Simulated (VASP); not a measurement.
A run of VASP 6.6.1:

INCAR

```
SYSTEM = RuAuCl4
PREC     = Accurate       ! precision mode
ENCUT    = 520            ! plane-wave cutoff, eV
EDIFF    = 1E-6           ! SCF threshold, eV
ISMEAR   = 0              ! smearing method
SIGMA    = 0.15           ! smearing width, eV
LREAL    = .FALSE.        ! projectors in reciprocal space
LASPH    = .TRUE.         ! aspherical terms in the spheres
NELM     = 150            ! most SCF steps
ALGO     = Normal         ! electronic algorithm
ISIF     = 2              ! what is computed and relaxed
LWAVE    = .FALSE.        ! write WAVECAR
LCHARG   = .FALSE.        ! write CHGCAR
ISPIN    = 2              ! spin polarisation
MAGMOM   = 1 0 0 0 0 0    ! initial moments
LORBIT   = 11             ! projections on sites
LMAXMIX  = 4              ! l up to which the mixer works
GGA      = PE             ! functional
NBANDS   = 40             ! bands
```

File KPOINTS:

```
regular mesh
0
G
  2 2 2
  0 0 0
```

File POSCAR:

```
RuAuCl4
1.0
    5.6032121630      0.0000000000      0.0000000000
    0.0000000000      5.6032121630      0.0000000000
    0.0000000000      0.0000000000      5.6032121630
Ru Au Cl
1 1 4
Direct
    0.5000000000      0.5000000000      0.5000000000
    0.0000000000      0.0000000000      0.0000000000
    0.2618534364      0.2618534364      0.2618534364
    0.7381465636      0.7381465636      0.2618534364
    0.7381465636      0.2618534364      0.7381465636
    0.2618534364      0.7381465636      0.7381465636
```

Potentials or basis: VASP PAW PBE potentials, release 64 (Ru_pv, Au, Cl).

Command:

```sh
$ cat potpaw_PBE.64/Ru_pv/POTCAR potpaw_PBE.64/Au/POTCAR potpaw_PBE.64/Cl/POTCAR > POTCAR
$ mpirun -np 1 vasp_std > vasp.out
```

Hardware: 1 thread of Intel Xeon 8259CL (shared host).

Problem. Estimate the wall time of this run.

Solution. It took 3.1 min on 1 thread of Intel Xeon 8259CL, on a shared host, peak memory 0.33 GiB. Counts: scf iterations 22, k points 4.
